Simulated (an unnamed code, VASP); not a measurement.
MgSe: VASP beside the unnamed code

```xyz
6
Lattice="5.2946 0.0000 0.0000 0.0000 5.2946 0.0000 0.0000 0.0000 5.2946" Properties=species:S:1:pos:R:3 pbc="T T T"
Mg    2.6473    2.6473    0.0000
Mg    2.6473    0.0000    2.6473
Mg    0.0000    2.6473    2.6473
Se    0.0000    0.0000    2.6473
Se    0.0000    2.6473    0.0000
Se    2.6473    0.0000    0.0000
```

Change from the starting cell: species swapped into the TcN type (Pm-3m, No. 221).

Alike in both runs: functional PBE; k mesh 3 × 3 × 3; occupations gaussian, width 0.15 eV; no spin polarisation.

The unnamed code relaxed the structure, and its values are those at the end. VASP's run is a single point on that final structure, the one shown.

```csv
,VASP,unnamed code
version,VASP 6.6.1,unnamed code
potentials or method,"VASP PAW PBE potentials, release 64 (Mg, Se), cutoff 600 eV","scalar-relativistic, plane waves, PAW"
valence electrons in the cell,24,78
```

VASP gave:

* gap on the k mesh at the Fermi level (eV): none
* pressure (GPa): 0.0

Q: Estimate the unnamed code's values.

A: gap on the k mesh at the Fermi level (eV): none; pressure (GPa): 0.1.

A gap of «none» marks a metal or a gap that the smearing closes. VASP's potentials hold 24 valence electrons a cell and the unnamed code's 78, so a difference there can come from the potentials and not from the codes.

The k mesh is coarse, so the values compare programs but aren't converged.

Time and hardware:

|  | VASP | unnamed code |
| --- | --- | --- |
| wall time | not given | 13 s |
| run on | 1 core | 1 thread |
| processor | Intel Xeon 6975P-C (Granite Rapids) | Intel Xeon at 2.3 GHz |
| launch command | `mpirun -np 1 vasp_std > vasp.out` | `dft run input.yaml --threads 1 --pin off --max-ram 2304MiB --backend cpu --events-out ev --progress --plain --runs-dir out` |

Each time is that of a single run on a shared host, so it is rough. The unnamed code's time covers its whole relaxation, of 5 steps. The unnamed code was a development build.
